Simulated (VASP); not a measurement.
# Sr (P6_3/mmc) in VASP: single point with r2SCAN

Aim: the single point of Sr with r2SCAN.

Everything below comes from runs of VASP 6.6.1. Logs are shortened: lines on timing, memory, paths and dates and some standing lists are left out, and cuts for length are marked.

## (1) The cell of the first run

The structure is hexagonal, space group P6_3/mmc (No. 194). Conventional cell: a = 3.671 Å, b = 3.671 Å, c = 11.888 Å, α = 90.00°, β = 90.00°, γ = 120.00°. Within 4.8 Å of Sr (site symmetry -3m) lie 12 Sr at 3.65 to 3.67 Å. Within 4.8 Å of Sr (site symmetry -6m2) lie 12 Sr at 3.65 to 3.67 Å.

This isn't the form of Sr at room conditions, which is fcc.

## (2) Single point, r2SCAN

Contents of POSCAR:

```
Sr
1.0
    1.8354570000      3.1791020000      0.0000000000
   -1.8354570000      3.1791020000      0.0000000000
    0.0000000000      0.0000000000     11.8876740000
Sr
4
Direct
    0.0000000000      0.0000000000      0.0000000000
    0.0000000000      0.0000000000      0.5000000000
    0.3333300000      0.3333400000      0.7500000000
    0.6666600000      0.6666700000      0.2500000000
```

Contents of INCAR.step1:

```
PREC = Accurate
ENCUT = 520
ISMEAR = -1
SIGMA = 0.1
LREAL = F
LASPH = T
NELM = 80
NBANDS = 28
GGA = PE
ALGO = Normal
EDIFF = 1E-4
LWAVE = T
LCHARG = F
```

Contents of INCAR.step2:

```
PREC = Accurate
ENCUT = 520
EDIFF = 1E-7
ISMEAR = -1
SIGMA = 0.1
LREAL = F
LASPH = T
NELM = 80
ALGO = Normal
ISIF = 2
LWAVE = F
LCHARG = T
METAGGA = R2SCAN
LMIXTAU = T
LELF = T
LVHAR = T
NBANDS = 28
ISTART = 1
```

Contents of KPOINTS:

```
regular mesh
0
Gamma
  11 11 3
```

Potentials or basis: VASP PAW PBE potentials, release 64 (Sr_sv).

On the command line:

```sh
$ cat potpaw_PBE.64/Sr_sv/POTCAR > POTCAR
$ cp INCAR.step1 INCAR
$ mpirun -np 1 vasp_std > vasp.out
$ cp INCAR.step2 INCAR
$ mpirun -np 1 vasp_std > vasp.out
```

OUTCAR:

```text
PREC = Accurate
   ENCUT = 520
   EDIFF = 1E-7
   ISMEAR = -1
   LREAL = F
   LASPH = T
   NELM = 80
   ISIF = 2
   METAGGA = R2SCAN
   ISTART = 1

 ion  position               nearest neighbor table
   1  0.000  0.000  0.000-   4 3.65   3 3.65   4 3.65   3 3.65   4 3.65   3 3.65
   2  0.000  0.000  0.500-   4 3.65   3 3.65   4 3.65   3 3.65   4 3.65   3 3.65
   3  0.333  0.333  0.750-   1 3.65   2 3.65   1 3.65   2 3.65   1 3.65   2 3.65
   4  0.667  0.667  0.250-   1 3.65   2 3.65   1 3.65   2 3.65   1 3.65   2 3.65

  LATTYP: Found a hexagonal cell.
 ALAT       =     3.6709115932
 C/A-ratio  =     3.2383438550

  Lattice vectors:

 A1 = (   1.8354570000,  -3.1791020000,   0.0000000000)
 A2 = (   1.8354570000,   3.1791020000,   0.0000000000)
 A3 = (   0.0000000000,   0.0000000000,  11.8876740000)

Analysis of symmetry for initial positions (statically):
=====================================================================
 Subroutine PRICEL returns:
 Original cell was already a primitive cell.

 Routine SETGRP: Setting up the symmetry group for a
 hexagonal supercell.

 Subroutine GETGRP returns: Found  4 space group operations
 (whereof  2 operations were pure point group operations)
 out of a pool of 24 trial point group operations.

The static configuration has the point symmetry C_2 .
 The point group associated with its full space group is C_2v.

Analysis of symmetry for dynamics (positions and initial velocities):
=====================================================================
 Subroutine PRICEL returns:
 Original cell was already a primitive cell.

 Routine SETGRP: Setting up the symmetry group for a
 hexagonal supercell.

 Subroutine GETGRP returns: Found  4 space group operations
 (whereof  2 operations were pure point group operations)
 out of a pool of 24 trial point group operations.

The dynamic configuration has the point symmetry C_2 .
 The point group associated with its full space group is C_2v.

 Subroutine INISYM returns: Found  4 space group operations
 (whereof  2 operations are pure point group operations),
 and found     1 'primitive' translations

----------------------------------------------------------------------------------------

                                     Primitive cell

  volume of cell :     138.7317

  direct lattice vectors                    reciprocal lattice vectors
     1.835457000  3.179102000  0.000000000     0.272411721  0.157277118  0.000000000
    -1.835457000  3.179102000  0.000000000    -0.272411721  0.157277118  0.000000000
     0.000000000  0.000000000 11.887674000     0.000000000  0.000000000  0.084120746

  length of vectors
     3.670911593  3.670911593 11.887674000     0.314554030  0.314554030  0.084120746

  position of ions in fractional coordinates (direct lattice)
     0.000000000  0.000000000  0.000000000
     0.000000000  0.000000000  0.500000000
     0.333330000  0.333340000  0.750000000
     0.666660000  0.666670000  0.250000000

  ion indices of the primitive-cell ions
   primitive index   ion index
                 1           1
                 2           2
                 3           3
                 4           4

----------------------------------------------------------------------------------------

 KPOINTS: regular mesh

Automatic generation of k-mesh.
 Grid dimensions read from file:
 generate k-points for:   11   11    3

 Generating k-lattice:

  Cartesian coordinates                     Fractional coordinates (reciprocal lattice)
     0.024764702  0.014297920  0.000000000     0.090909091 -0.000000000  0.000000000
    -0.024764702  0.014297920  0.000000000    -0.000000000  0.090909091  0.000000000
     0.000000000  0.000000000  0.028040249     0.000000000  0.000000000  0.333333333

  Length of vectors
     0.028595821  0.028595821  0.028040249

  Shift w.r.t. Gamma in fractional coordinates (k-lattice)
     0.000000000  0.000000000  0.000000000

 Subroutine IBZKPT returns following result:
 ===========================================

 Found     72 irreducible k-points:

 Following reciprocal coordinates:
            Coordinates               Weight
  0.000000  0.000000  0.000000      1.000000
  0.090909 -0.000000  0.000000      4.000000
  0.090909  0.090909  0.000000      2.000000
  0.181818 -0.000000  0.000000      4.000000
  0.181818  0.181818  0.000000      2.000000
  0.272727 -0.000000  0.000000      4.000000
[... 16 lines left out ...]
 -0.454545  0.090909  0.000000      4.000000
  0.454545 -0.454545  0.000000      2.000000
 [... further k-points ...]
   k-points           NKPTS =     72   k-points in BZ     NKDIM =     72   number of bands    NBANDS=     28
   number of dos      NEDOS =    301   number of ions     NIONS =      4
   total plane-waves  NPLWV =  70560
   dimension x,y,z NGX =    28 NGY =   28 NGZ =   90
   dimension x,y,z NGXF=    56 NGYF=   56 NGZF=  180
   ions per type =               4
   NGX,Y,Z   is equivalent  to a cutoff of  12.68, 12.68, 12.59 a.u.
   NGXF,Y,Z  is equivalent  to a cutoff of  25.36, 25.36, 25.17 a.u.
 SYSTEM =  unknown system
   PREC   = accura    normal or accurate (medium, high low for compatibility)
   ISTART =      1    job   : 0-new  1-cont  2-samecut
   ICHARG =      0    charge: 1-file 2-atom 10-const
   ISPIN  =      1    spin polarized calculation?
   LNONCOLLINEAR =      F non collinear calculations
   LSORBIT =      F    spin-orbit coupling
   LASPH  =      T    aspherical Exc in radial PAW
   ENCUT  =  520.0 eV  38.22 Ry    6.18 a.u.   6.83  6.83 22.10*2*pi/ulx,y,z
   NELM   =     80;   NELMIN=  2; NELMDL=  0     # of ELM steps
   EDIFF  = 0.1E-06   stopping-criterion for ELM
   LREAL  =      F    real-space projection
   EDIFFG = 0.1E-05   stopping-criterion for IOM
   NSW    =      0    number of steps for IOM
   IBRION =     -1    ionic relax: 0-MD 1-quasi-New 2-CG
   NFREE  =      0    steps in history (QN), initial steepest desc. (CG)
   ISIF   =      2    stress and relaxation
   ISYM   =      2    0-nonsym 1-usesym 2-fastsym
   POTIM  = 0.5000    time-step for ionic-motion
   TEBEG  =    0.0;   TEEND  =   0.0 temperature during run
   PSTRESS=    0.0 pullay stress
   NELECT =      40.0000    total number of electrons
   NUPDOWN=      -1.0000    fix difference up-down
   EMIN   =  10.00;   EMAX   =-10.00  energy-range for DOS
   EFERMI =   0.00;   METHOD = LEGACY
   ISMEAR =    -1;   SIGMA  =   0.10  broadening in eV -4-tet -1-fermi 0-gaus
   EFERMI_NEDOS =   21; number of points for ismear=-14 and -15
   IALGO  =     38    algorithm
   IMIX   =      4    mixing-type and parameters
     AMIX     =   0.40;   BMIX     =  1.00
     AMIX_MAG =   1.60;   BMIX_MAG =  1.00
  volume/ion in A,a.u.               =      34.68       234.05
  Fermi-wavevector in a.u.,A,eV,Ry     =   1.081524  2.043785 15.914666  1.169695
  Thomas-Fermi vector in A             =   2.217543
   LORBIT       =      0    0 simple, 1 ext, 2 COOP (PROOUT), +10 PAW based schemes
   METAGGA = R2SCAN    functional components
   LHFCALC =     F    Hartree Fock is set to
   AEXX    =    0.0000 exact exchange contribution
   IVDW    =     0    specifies the selected vdW correction
   LEPSILON=     F    determine dielectric tensor
   LRPA    =     F    only Hartree local field effects (RPA)
 non-spin polarized calculation
  energy-cutoff  :      520.00
  volume of cell :      138.73
 maximum number of plane-waves:      3760
   NGX = 13   NGY = 13   NGZ = 45

 number of electron      40.0000000 magnetization

 Free energy of the ion-electron system (eV)
  ---------------------------------------------------
  ext. energy  EPLUGINS =         0.00000000
  ---------------------------------------------------
  free energy    TOTEN  =       -58.04203825 eV

  energy without entropy =      -57.91218878  energy(sigma->0) =      -57.97711352

 E-fermi :   3.5178     XC(G=0):  -9.4302

 val. band max:        3.4970470161   @ k =  -0.3636   0.2727   0.0000
 cond. band min:       3.5259644453   @ k =  -0.3636   0.2727   0.3333
 fundamental gap:      0.0289174292
 Fermi energy:         3.5178463095

 k-point     1 :       0.0000    0.0000    0.0000
  band No.  band energies     occupation
      1     -33.7610      2.00000
      2     -33.7064      2.00000
      3     -33.6996      2.00000
      4     -33.6441      2.00000
      5     -15.6860      2.00000
      6     -15.2482      2.00000
[... 20 lines left out ...]
     27       6.4828      0.00000
     28       6.7312      0.00000

 k-point     2 :       0.0909   -0.0000    0.0000
  band No.  band energies     occupation
      1     -33.7532      2.00000
      2     -33.7007      2.00000
      3     -33.6938      2.00000
      4     -33.6405      2.00000
      5     -15.6616      2.00000
      6     -15.2554      2.00000
[... 20 lines left out ...]
     27       6.5125      0.00000
     28       6.6205      0.00000

 k-point     3 :       0.0909    0.0909    0.0000
  band No.  band energies     occupation
      1     -33.7532      2.00000
      2     -33.7007      2.00000
      3     -33.6938      2.00000
      4     -33.6405      2.00000
      5     -15.6616      2.00000
      6     -15.2554      2.00000
[... 20 lines left out ...]
     27       6.5125      0.00000
     28       6.6205      0.00000

 k-point     4 :       0.1818   -0.0000    0.0000
  band No.  band energies     occupation
      1     -33.7318      2.00000
      2     -33.6853      2.00000
      3     -33.6784      2.00000
      4     -33.6312      2.00000
      5     -15.5930      2.00000
      6     -15.2978      2.00000
[... 578 lines left out ...]
     27       5.9088      0.00000
     28       6.1795      0.00000

 k-point    23 :      -0.4545    0.0909    0.0000
  band No.  band energies     occupation
      1     -33.6464      2.00000
      2     -33.6321      2.00000
      3     -33.6254      2.00000
      4     -33.6110      2.00000
      5     -15.6425      2.00000
      6     -15.6217      2.00000
[... 20 lines left out ...]
     27       6.0278      0.00000
     28       6.1204      0.00000

 k-point    24 :       0.4545   -0.4545    0.0000
  band No.  band energies     occupation
      1     -33.6464      2.00000
      2     -33.6321      2.00000
      3     -33.6254      2.00000
      4     -33.6110      2.00000
      5     -15.6425      2.00000
      6     -15.6217      2.00000
[... 20 lines left out ...]
     27       6.0279      0.00000
     28       6.1204      0.00000

 [... further k-points ...]

------------------------ aborting loop because EDIFF is reached ----------------------------------------

  FORCE on cell =-STRESS in cart. coord.  units (eV):
  Direction    XX          YY          ZZ          XY          YZ          ZX
  --------------------------------------------------------------------------------------
  -------------------------------------------------------------------------------------
  Total       10.0268405     10.0267686     10.7033631      0.0000000      0.0000000      0.0000000
  in kB      115.7974861    115.7966550    123.6104770      0.0000000      0.0000000      0.0000000
  external PRESSURE =     118.4015394 kB  Pullay stress =       0.0000000 kB

 VOLUME and BASIS-vectors are now :
 -----------------------------------------------------------------------------
  energy-cutoff  :      520.00
  volume of cell :      138.73
      direct lattice vectors                 reciprocal lattice vectors
     1.835457000  3.179102000  0.000000000     0.272411721  0.157277118  0.000000000
    -1.835457000  3.179102000  0.000000000    -0.272411721  0.157277118  0.000000000
     0.000000000  0.000000000 11.887674000     0.000000000  0.000000000  0.084120746

 POSITION                                       TOTAL-FORCE (eV/Angst)
 -----------------------------------------------------------------------------------
      0.00000      0.00000      0.00000        -0.000004     -0.000000      0.000000
      0.00000      0.00000      5.94384        -0.000004     -0.000000      0.000000
     -0.00002      2.11941      8.91576         0.000004      0.000001     -0.000000
     -0.00002      4.23879      2.97192         0.000004     -0.000001      0.000000
 -----------------------------------------------------------------------------------
    total drift:                               -0.000000      0.000000     -0.000000

  FREE ENERGIE OF THE ION-ELECTRON SYSTEM (eV)
  ---------------------------------------------------
  free  energy   TOTEN  =       -58.0420382536 eV

  energy  without entropy=      -57.9121887775  energy(sigma->0) =      -57.97711352
```

It took 21 min on 1 thread of Intel Xeon 8259CL, shared host; peak memory 0.41 GiB.

What came out:

- Free energy: -58.0420 eV
- Pressure: 11.8 GPa
- Band gap on the k mesh: zero (filled and empty bands touch)

Caveat: the cell stands under pressure; the PAW data sets were made with another functional, which shifts forces and pressure a little.

The gap in the log of VASP goes by the Fermi energy; the results here count the filled bands.